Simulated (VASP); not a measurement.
Set up this calculation in VASP 6.6.1, as the native input.

```yaml
Task: single point
Functional: r2SCAN
Potentials_or_basis: VASP PAW PBE potentials, release 64 (Cl, Li_sv)
Cutoff: 830 eV
k_mesh: 6 × 6 × 6
Occupations: gaussian, width 0.1 eV
Spin: no spin polarisation
Dipole_correction: no
Further_INCAR_settings: ALGO = Normal; EDIFF = 1e-06; NBANDS = 12
```

LiCl:

```
Cl Li
1.0
     0.00000    2.55655    2.55655
     2.55655    0.00000    2.55655
     2.55655    2.55655    0.00000
Cl Li
1 1
Direct
  0.50000 0.50000 0.50000
  0.00000 0.00000 0.00000
```

These files were run (other wordings do the same):

POSCAR

```
LiCl
1.0
    0.0000000000      2.5565509898      2.5565509898
    2.5565509898      0.0000000000      2.5565509898
    2.5565509898      2.5565509898      0.0000000000
Cl Li
1 1
Direct
    0.5000000000      0.5000000000      0.5000000000
    0.0000000000      0.0000000000      0.0000000000
```

INCAR.step1

```
PREC = Accurate ; ENCUT = 830
ISMEAR = 0 ; SIGMA = 0.1
LREAL = F ; LASPH = T
NELM = 120 ; NBANDS = 12
GGA = PE ; ALGO = Normal
EDIFF = 1E-5 ; LWAVE = T
LCHARG = F ; GGA_COMPAT = F
```

INCAR.step2

```
PREC = Accurate ; ENCUT = 830
EDIFF = 1E-6 ; ISMEAR = 0
SIGMA = 0.1 ; LREAL = F
LASPH = T ; NELM = 120
ALGO = Normal ; ISIF = 2
LWAVE = F ; LCHARG = F
METAGGA = R2SCAN ; LMIXTAU = T
NBANDS = 12 ; ISTART = 1
GGA_COMPAT = F
```

KPOINTS

```
Automatic mesh
0
Gamma
  6 6 6
```

Potentials or basis: VASP PAW PBE potentials, release 64 (Cl, Li_sv).

Command:

```bash
$ cat potpaw_PBE.64/Cl/POTCAR potpaw_PBE.64/Li_sv/POTCAR > POTCAR
$ cp INCAR.step1 INCAR
$ mpirun -np 1 vasp_std > vasp.out
$ cp INCAR.step2 INCAR
$ mpirun -np 1 vasp_std > vasp.out
```

Results of the run:

| Property | Result |
| --- | --- |
| Pressure | -0.5 GPa |
| Band gap on the k mesh | 7.35 eV |

Caveat: the PAW data sets were made with another functional, which shifts forces and pressure a little.

Wall time 41 s on 1 thread of Intel Xeon 8481C (shared host), peak memory 0.21 GiB.
